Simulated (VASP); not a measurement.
# BaO3 (P4/mmm) in VASP: notebook

The runs below take BaO3 through single point, with PBE.

Everything below comes from runs of VASP 6.6.1. Logs are shortened: lines on timing, memory, paths and dates and some standing lists are left out, and cuts for length are marked.

## 1. The cell of the first run

The structure is tetragonal, space group P4/mmm (No. 123). Conventional cell: a = 3.426 Å, b = 3.426 Å, c = 5.295 Å, α = 90.00°, β = 90.00°, γ = 90.00°. Within 2.8 Å of Ba (site symmetry 4/mmm) lie 2 O at 2.14 Å. Within 3.6 Å of O (site symmetry 4/mmm) lie 12 O at 2.48 to 3.43 Å and 8 Ba at 3.59 Å. O (site symmetry 4mm) has 1 O at 1.02 Å within 1.4 Å.

The cell was generated, and may not be a known phase.

## 2. Single point, PBE

INCAR

```
PREC     = Accurate       # precision mode
ENCUT    = 600            # plane-wave cutoff, eV
EDIFF    = 1E-6           # SCF threshold, eV
ISMEAR   = 0              # smearing method
SIGMA    = 0.1            # smearing width, eV
LREAL    = False          # projectors in reciprocal space
LASPH    = True           # aspherical terms in the spheres
NELM     = 120            # most SCF steps
ALGO     = Normal         # electronic algorithm
ISIF     = 2              # what is computed and relaxed
LWAVE    = False          # write WAVECAR
LCHARG   = True           # write CHGCAR
GGA      = PE             # functional
LELF     = True           # ELF
LVHAR    = True         
NBANDS   = 22             # bands
GGA_COMPAT= False
```

KPOINTS

```
regular mesh
0
Gamma
  6 6 4
```

POSCAR

```
BaO3
1.0
    3.4260334400      0.0000000000      0.0000000000
    0.0000000000      3.4260334400      0.0000000000
    0.0000000000      0.0000000000      5.2951759300
Ba O
1 3
Direct
    0.0000000000      0.0000000000      0.5000000000
    0.5000000000      0.5000000000      0.0000000000
    0.0000000000      0.0000000000      0.9034741700
    0.0000000000      0.0000000000      0.0965258300
```

Potentials or basis: VASP PAW PBE potentials, release 64 (Ba_sv, O).

The run is started by

```sh
> cat potpaw_PBE.64/Ba_sv/POTCAR potpaw_PBE.64/O/POTCAR > POTCAR
> mpirun -np 1 vasp_std > vasp.out
```

OUTCAR:

```text
PREC = Accurate
   ENCUT = 600
   EDIFF = 1E-6
   ISMEAR = 0
   LREAL = False
   LASPH = True
   NELM = 120
   ISIF = 2
   GGA = PE

 ion  position               nearest neighbor table
   1  0.000  0.000  0.500-   3 2.14   4 2.14   4 3.16   3 3.16
   2  0.500  0.500  0.000-
   3  0.000  0.000  0.903-   4 1.02   1 2.14   1 3.16
   4  0.000  0.000  0.097-   3 1.02   1 2.14   1 3.16

  LATTYP: Found a simple tetragonal cell.
 ALAT       =     3.4260334400
 C/A-ratio  =     1.5455704163

  Lattice vectors:

 A1 = (   3.4260334400,   0.0000000000,   0.0000000000)
 A2 = (   0.0000000000,   3.4260334400,   0.0000000000)
 A3 = (   0.0000000000,   0.0000000000,   5.2951759300)

Analysis of symmetry for initial positions (statically):
=====================================================================
 Subroutine PRICEL returns:
 Original cell was already a primitive cell.

 Routine SETGRP: Setting up the symmetry group for a
 simple tetragonal supercell.

 Subroutine GETGRP returns: Found 16 space group operations
 (whereof 16 operations were pure point group operations)
 out of a pool of 16 trial point group operations.

The static configuration has the point symmetry D_4h.

Analysis of symmetry for dynamics (positions and initial velocities):
=====================================================================
 Subroutine PRICEL returns:
 Original cell was already a primitive cell.

 Routine SETGRP: Setting up the symmetry group for a
 simple tetragonal supercell.

 Subroutine GETGRP returns: Found 16 space group operations
 (whereof 16 operations were pure point group operations)
 out of a pool of 16 trial point group operations.

The dynamic configuration has the point symmetry D_4h.

 Subroutine INISYM returns: Found 16 space group operations
 (whereof 16 operations are pure point group operations),
 and found     1 'primitive' translations

----------------------------------------------------------------------------------------

                                     Primitive cell

  volume of cell :      62.1532

  direct lattice vectors                    reciprocal lattice vectors
     3.426033440  0.000000000  0.000000000     0.291882732  0.000000000  0.000000000
     0.000000000  3.426033440  0.000000000     0.000000000  0.291882732  0.000000000
     0.000000000  0.000000000  5.295175930     0.000000000  0.000000000  0.188851138

  length of vectors
     3.426033440  3.426033440  5.295175930     0.291882732  0.291882732  0.188851138

  position of ions in fractional coordinates (direct lattice)
     0.000000000  0.000000000  0.500000000
     0.500000000  0.500000000  0.000000000
     0.000000000  0.000000000  0.903474170
     0.000000000  0.000000000  0.096525830

  ion indices of the primitive-cell ions
   primitive index   ion index
                 1           1
                 2           2
                 3           3
                 4           4

----------------------------------------------------------------------------------------

 KPOINTS: regular mesh

Automatic generation of k-mesh.
 Grid dimensions read from file:
 generate k-points for:    6    6    4

 Generating k-lattice:

  Cartesian coordinates                     Fractional coordinates (reciprocal lattice)
     0.048647122  0.000000000  0.000000000     0.166666667  0.000000000  0.000000000
     0.000000000  0.048647122  0.000000000     0.000000000  0.166666667  0.000000000
     0.000000000  0.000000000  0.047212784     0.000000000  0.000000000  0.250000000

  Length of vectors
     0.048647122  0.048647122  0.047212784

  Shift w.r.t. Gamma in fractional coordinates (k-lattice)
     0.000000000  0.000000000  0.000000000

 Subroutine IBZKPT returns following result:
 ===========================================

 Found     30 irreducible k-points:

 Following reciprocal coordinates:
            Coordinates               Weight
  0.000000  0.000000  0.000000      1.000000
  0.166667  0.000000  0.000000      4.000000
  0.333333  0.000000  0.000000      4.000000
  0.500000  0.000000  0.000000      2.000000
  0.166667  0.166667  0.000000      4.000000
  0.333333  0.166667  0.000000      8.000000
[... 16 lines left out ...]
  0.333333  0.000000  0.500000      4.000000
  0.500000  0.000000  0.500000      2.000000
 [... further k-points ...]
   k-points           NKPTS =     30   k-points in BZ     NKDIM =     30   number of bands    NBANDS=     22
   number of dos      NEDOS =    301   number of ions     NIONS =      4
   total plane-waves  NPLWV =  32928
   dimension x,y,z NGX =    28 NGY =   28 NGZ =   42
   dimension x,y,z NGXF=    56 NGYF=   56 NGZF=   84
   ions per type =               1   3
   NGX,Y,Z   is equivalent  to a cutoff of  13.59, 13.59, 13.19 a.u.
   NGXF,Y,Z  is equivalent  to a cutoff of  27.17, 27.17, 26.37 a.u.
 SYSTEM =  unknown system
   PREC   = accura    normal or accurate (medium, high low for compatibility)
   ISTART =      0    job   : 0-new  1-cont  2-samecut
   ICHARG =      2    charge: 1-file 2-atom 10-const
   ISPIN  =      1    spin polarized calculation?
   LNONCOLLINEAR =      F non collinear calculations
   LSORBIT =      F    spin-orbit coupling
   LASPH  =      T    aspherical Exc in radial PAW
   ENCUT  =  600.0 eV  44.10 Ry    6.64 a.u.   6.84  6.84 10.58*2*pi/ulx,y,z
   NELM   =    120;   NELMIN=  2; NELMDL= -5     # of ELM steps
   EDIFF  = 0.1E-05   stopping-criterion for ELM
   LREAL  =      F    real-space projection
   EDIFFG = 0.1E-04   stopping-criterion for IOM
   NSW    =      0    number of steps for IOM
   IBRION =     -1    ionic relax: 0-MD 1-quasi-New 2-CG
   NFREE  =      0    steps in history (QN), initial steepest desc. (CG)
   ISIF   =      2    stress and relaxation
   ISYM   =      2    0-nonsym 1-usesym 2-fastsym
   POTIM  = 0.5000    time-step for ionic-motion
   TEBEG  =    0.0;   TEEND  =   0.0 temperature during run
   PSTRESS=    0.0 pullay stress
   NELECT =      28.0000    total number of electrons
   NUPDOWN=      -1.0000    fix difference up-down
   EMIN   =  10.00;   EMAX   =-10.00  energy-range for DOS
   EFERMI =   0.00;   METHOD = LEGACY
   ISMEAR =     0;   SIGMA  =   0.10  broadening in eV -4-tet -1-fermi 0-gaus
   EFERMI_NEDOS =   21; number of points for ismear=-14 and -15
   IALGO  =     38    algorithm
   IMIX   =      4    mixing-type and parameters
     AMIX     =   0.40;   BMIX     =  1.00
     AMIX_MAG =   1.60;   BMIX_MAG =  1.00
  volume/ion in A,a.u.               =      15.54       104.86
  Fermi-wavevector in a.u.,A,eV,Ry     =   1.254988  2.371584 21.429113  1.574995
  Thomas-Fermi vector in A             =   2.388767
   LORBIT       =      0    0 simple, 1 ext, 2 COOP (PROOUT), +10 PAW based schemes
   GGA     = PE    functional components
   LHFCALC =     F    Hartree Fock is set to
   AEXX    =    0.0000 exact exchange contribution
   IVDW    =     0    specifies the selected vdW correction
   LEPSILON=     F    determine dielectric tensor
   LRPA    =     F    only Hartree local field effects (RPA)
 non-spin polarized calculation
 Gauss-broadening in eV      SIGMA  =   0.10
  energy-cutoff  :      600.00
  volume of cell :       62.15
 maximum number of plane-waves:      2093
 NGX is ok and might be reduce to    28

 number of electron      27.9999988 magnetization

 Free energy of the ion-electron system (eV)
  ---------------------------------------------------
  ext. energy  EPLUGINS =         0.00000000
  ---------------------------------------------------
  free energy    TOTEN  =       -11.07164526 eV

  energy without entropy =      -11.04636480  energy(sigma->0) =      -11.05900503

 E-fermi :   3.0759     XC(G=0):  -9.7794

 val. band max:        3.0729405582   @ k =   0.1667   0.0000   0.5000
 cond. band min:       3.0848723925   @ k =   0.1667   0.0000   0.2500
 fundamental gap:      0.0119318343
 Fermi energy:         3.0758885311

 k-point     1 :       0.0000    0.0000    0.0000
  band No.  band energies     occupation
      1     -29.9080      2.00000
      2     -25.2366      2.00000
      3     -14.7197      2.00000
      4     -12.4225      2.00000
      5      -9.6328      2.00000
      6      -9.6328      2.00000
[... 14 lines left out ...]
     21      11.2410      0.00000
     22      12.4656      0.00000

 k-point     2 :       0.1667    0.0000    0.0000
  band No.  band energies     occupation
      1     -29.9016      2.00000
      2     -25.1719      2.00000
      3     -14.6829      2.00000
      4     -12.4764      2.00000
      5     -10.1657      2.00000
      6      -9.5793      2.00000
[... 14 lines left out ...]
     21      12.2276      0.00000
     22      12.7287      0.00000

 k-point     3 :       0.3333    0.0000    0.0000
  band No.  band energies     occupation
      1     -29.8887      2.00000
      2     -25.0375      2.00000
      3     -14.6074      2.00000
      4     -12.6186      2.00000
      5     -11.0520      2.00000
      6      -9.4690      2.00000
[... 14 lines left out ...]
     21      12.4156      0.00000
     22      12.4273      0.00000

 k-point     4 :       0.5000    0.0000    0.0000
  band No.  band energies     occupation
      1     -29.8821      2.00000
      2     -24.9675      2.00000
      3     -14.5689      2.00000
      4     -12.7209      2.00000
      5     -11.4120      2.00000
      6      -9.4123      2.00000
[... 14 lines left out ...]
     21      12.4161      0.00000
     22      13.9050      0.00000

 k-point     5 :       0.1667    0.1667    0.0000
  band No.  band energies     occupation
      1     -29.8954      2.00000
      2     -25.1077      2.00000
      3     -14.6471      2.00000
      4     -12.4904      2.00000
      5     -10.1241      2.00000
      6     -10.1061      2.00000
[... 417 lines left out ...]
 k-point    22 :       0.1667    0.0000    0.5000
  band No.  band energies     occupation
      1     -29.8767      2.00000
      2     -25.2787      2.00000
      3     -13.0433      2.00000
      4     -12.0307      2.00000
      5     -11.9558      2.00000
      6     -10.0935      2.00000
[... 14 lines left out ...]
     21      10.9797      0.00000
     22      12.3733      0.00000

 k-point    23 :       0.3333    0.0000    0.5000
  band No.  band energies     occupation
      1     -29.8656      2.00000
      2     -25.1437      2.00000
      3     -12.8453      2.00000
      4     -12.2692      2.00000
      5     -11.9107      2.00000
      6     -11.1178      2.00000
[... 14 lines left out ...]
     21      12.0729      0.00000
     22      12.1864      0.00000

 k-point    24 :       0.5000    0.0000    0.5000
  band No.  band energies     occupation
      1     -29.8598      2.00000
      2     -25.0735      2.00000
      3     -12.5768      2.00000
      4     -12.5574      2.00000
      5     -11.8833      2.00000
      6     -11.5720      2.00000
[... 14 lines left out ...]
     21      12.5994      0.00000
     22      12.8338      0.00000

 [... further k-points ...]

------------------------ aborting loop because EDIFF is reached ----------------------------------------

  FORCE on cell =-STRESS in cart. coord.  units (eV):
  Direction    XX          YY          ZZ          XY          YZ          ZX
  --------------------------------------------------------------------------------------
  -------------------------------------------------------------------------------------
  Total        5.2815613      5.2815613     50.8005678      0.0000000      0.0000000      0.0000000
  in kB      136.1473891    136.1473891   1309.5303249      0.0000000      0.0000000      0.0000000
  external PRESSURE =     527.2750343 kB  Pullay stress =       0.0000000 kB

 VOLUME and BASIS-vectors are now :
 -----------------------------------------------------------------------------
  energy-cutoff  :      600.00
  volume of cell :       62.15
      direct lattice vectors                 reciprocal lattice vectors
     3.426033440  0.000000000  0.000000000     0.291882732  0.000000000  0.000000000
     0.000000000  3.426033440  0.000000000     0.000000000  0.291882732  0.000000000
     0.000000000  0.000000000  5.295175930     0.000000000  0.000000000  0.188851138

 POSITION                                       TOTAL-FORCE (eV/Angst)
 -----------------------------------------------------------------------------------
      0.00000      0.00000      2.64759         0.000000     -0.000000      0.000000
      1.71302      1.71302      0.00000         0.000000     -0.000000      0.000000
      0.00000      0.00000      4.78405         0.000000      0.000000    -27.920732
      0.00000      0.00000      0.51112        -0.000000      0.000000     27.920732
 -----------------------------------------------------------------------------------
    total drift:                                0.000000      0.000000      0.000000

  FREE ENERGIE OF THE ION-ELECTRON SYSTEM (eV)
  ---------------------------------------------------
  free  energy   TOTEN  =       -11.0716452595 eV

  energy  without entropy=      -11.0463648024  energy(sigma->0) =      -11.05900503
```

Run time: 46 s. Hardware: 1 thread of Oxide Virtual Turin-like, shared host; peak memory 0.16 GiB.

Results:

* Free energy: -11.0716 eV
* Pressure: 52.7 GPa
* Largest force: 27.921 eV/Å
* Band gap on the k mesh: zero (bands 14 and 15 overlap by 0.75 eV)

Forces in eV/Å, atoms in the order of the input:
```
Ba    0.000   0.000   0.000
O     0.000   0.000   0.000
O     0.000   0.000 -27.921
O     0.000   0.000  27.921
```

Levels at points of the mesh, in eV from the Fermi level:
```
           k point  band 10  band 11  band 12  band 13  band 14  band 15  band 16  band 17  band 18  band 19
(0.00, 0.00, 0.00)    -9.17    -1.45    -0.50    -0.50    -0.35     0.11     0.11     0.38     7.79     7.90
(0.50, 0.00, 0.00)    -9.01    -3.11    -1.21    -0.37    -0.34     0.45     1.56     4.29     4.71     4.97
(0.50, 0.50, 0.00)    -8.86    -1.59    -1.59    -1.26    -0.86    -0.25    -0.25     5.23     5.23    10.08
(0.00, 0.00, 0.50)    -6.23    -2.27     0.10     0.10     0.28     0.28     0.43     1.04     6.08     6.55
(0.50, 0.00, 0.50)    -6.18    -2.05    -0.99    -0.30     0.35     0.74     1.15     2.05     4.15     5.83
(0.50, 0.50, 0.50)    -6.00    -2.27    -0.33    -0.33    -0.22    -0.22     0.63     3.37     3.37     8.67
```

Caveat: the standard files for N, O and F lose accuracy on very short bonds; the stress differs along the axes, from 14 to 131 GPa; spin-orbit coupling is left out, which moves the levels of the heavy elements; forces of over 1 eV/Å act on the atoms, so gaps and moduli don't describe the material at rest.

## 3. Single point, PBE, collinear spin, ferromagnetic start

INCAR

```
PREC = Accurate
ENCUT = 600
EDIFF = 1E-6
ISMEAR = 0
SIGMA = 0.1
LREAL = False
LASPH = True
NELM = 200
ALGO = Normal
ISIF = 2
LWAVE = False
LCHARG = False
ISPIN = 2
MAGMOM = 0 1 1 1
LORBIT = 11
GGA = PE
NBANDS = 26
GGA_COMPAT = False
```

KPOINTS is that of step 2.

POSCAR is that of step 2.

Potentials or basis: VASP PAW PBE potentials, release 64 (Ba_sv, O).

The run is started by

```sh
> cat potpaw_PBE.64/Ba_sv/POTCAR potpaw_PBE.64/O/POTCAR > POTCAR
> mpirun -np 1 vasp_std > vasp.out
```

OUTCAR:

```text
PREC = Accurate
   ENCUT = 600
   EDIFF = 1E-6
   ISMEAR = 0
   LREAL = False
   LASPH = True
   NELM = 200
   ISIF = 2
   ISPIN = 2
   LORBIT = 11
   GGA = PE

 ion  position               nearest neighbor table
   1  0.000  0.000  0.500-   3 2.14   4 2.14   4 3.16   3 3.16
   2  0.500  0.500  0.000-
   3  0.000  0.000  0.903-   4 1.02   1 2.14   1 3.16
   4  0.000  0.000  0.097-   3 1.02   1 2.14   1 3.16

  LATTYP: Found a simple tetragonal cell.
 ALAT       =     3.4260334400
[... 1620 lines left out ...]
  energy-cutoff  :      600.00
  volume of cell :       62.15
      direct lattice vectors                 reciprocal lattice vectors
     3.426033440  0.000000000  0.000000000     0.291882732  0.000000000  0.000000000
     0.000000000  3.426033440  0.000000000     0.000000000  0.291882732  0.000000000
     0.000000000  0.000000000  5.295175930     0.000000000  0.000000000  0.188851138

 POSITION                                       TOTAL-FORCE (eV/Angst)
 -----------------------------------------------------------------------------------
      0.00000      0.00000      2.64759         0.000000     -0.000000      0.000000
      1.71302      1.71302      0.00000         0.000000     -0.000000      0.000000
      0.00000      0.00000      4.78405        -0.000000      0.000000    -29.168708
      0.00000      0.00000      0.51112         0.000000     -0.000000     29.168708
 -----------------------------------------------------------------------------------
    total drift:                                0.000000      0.000000      0.000000

  FREE ENERGIE OF THE ION-ELECTRON SYSTEM (eV)
  ---------------------------------------------------
  free  energy   TOTEN  =       -11.2775433264 eV

  energy  without entropy=      -11.2579305220  energy(sigma->0) =      -11.26773692

 total charge

# of ion       s       p       d       tot
------------------------------------------
    1        2.016   5.612   0.670   8.299
    2        1.589   3.187   0.000   4.775
    3        1.652   3.744   0.000   5.396
    4        1.652   3.744   0.000   5.396
--------------------------------------------------
tot          6.909  16.287   0.670  23.866

 magnetization (x)

# of ion       s       p       d       tot
------------------------------------------
    1       -0.007   0.004  -0.012  -0.015
    2        0.008   0.711   0.000   0.719
    3        0.005   0.494   0.000   0.499
    4        0.005   0.494   0.000   0.499
--------------------------------------------------
tot          0.010   1.702  -0.012   1.700
```

OSZICAR:

```text
N       E                     dE             d eps       ncg     rms          rms(c)
DAV:   1     0.168886111598E+03    0.16889E+03   -0.14676E+04  3120   0.109E+03
DAV:   2    -0.473106610577E+01   -0.17362E+03   -0.16362E+03  4248   0.245E+02
DAV:   3    -0.134663227101E+02   -0.87353E+01   -0.86431E+01  4054   0.519E+01
[... 11 lines left out ...]
DAV:  15    -0.112774948454E+02   -0.24101E-03   -0.70955E-04  3366   0.109E-01    0.452E-02
DAV:  16    -0.112775351186E+02   -0.40273E-04   -0.17583E-04  3532   0.605E-02    0.165E-02
DAV:  17    -0.112775392624E+02   -0.41438E-05   -0.17305E-05  3770   0.232E-02    0.115E-02
DAV:  18    -0.112775427933E+02   -0.35310E-05   -0.90057E-06  3758   0.126E-02    0.513E-03
DAV:  19    -0.112775433264E+02   -0.53307E-06   -0.29042E-06  3276   0.799E-03
   1 F= -.11277543E+02 E0= -.11267737E+02  d E =-.196128E-01  mag=     2.1082
```

stdout:

```text
POSCAR found type information on POSCAR BaO
 POSCAR found :  2 types and       4 ions
 scaLAPACK will be used
 LDA part: xc-table for (Slater+PW92), standard interpolation
 POSCAR, INCAR and KPOINTS ok, starting setup
 FFT: planning ... GRIDC
 FFT: planning ... GRID_SOFT
 FFT: planning ... GRID
 WAVECAR not read
 entering main loop
```

It took 2.2 min on 1 thread of Oxide Virtual Turin-like, shared host; peak memory 0.22 GiB.

What came out:

```yaml
Free_energy: -11.2775 eV
Pressure: 55.7 GPa
Largest_force: 29.169 eV/Å
Net_moment: 2.11 μB per cell
Site_moments: Ba -0.01; O +0.72, +0.50 (each value once) μB
Valence_electrons_inside_the_program's_atomic_spheres: Ba 8.30; O 4.78, 5.40 (each value once)
```

Forces on the atoms (eV/Å):
```
Ba    0.000   0.000   0.000
O     0.000   0.000   0.000
O     0.000   0.000 -29.169
O     0.000   0.000  29.169
```

Caveat: the standard files for N, O and F lose accuracy on very short bonds; the stress differs along the axes, from 15 to 137 GPa; spin-orbit coupling is left out, which moves the levels of the heavy elements; forces of over 1 eV/Å act on the atoms, so gaps and moduli don't describe the material at rest.

(Part 1 of 2 ends here.)
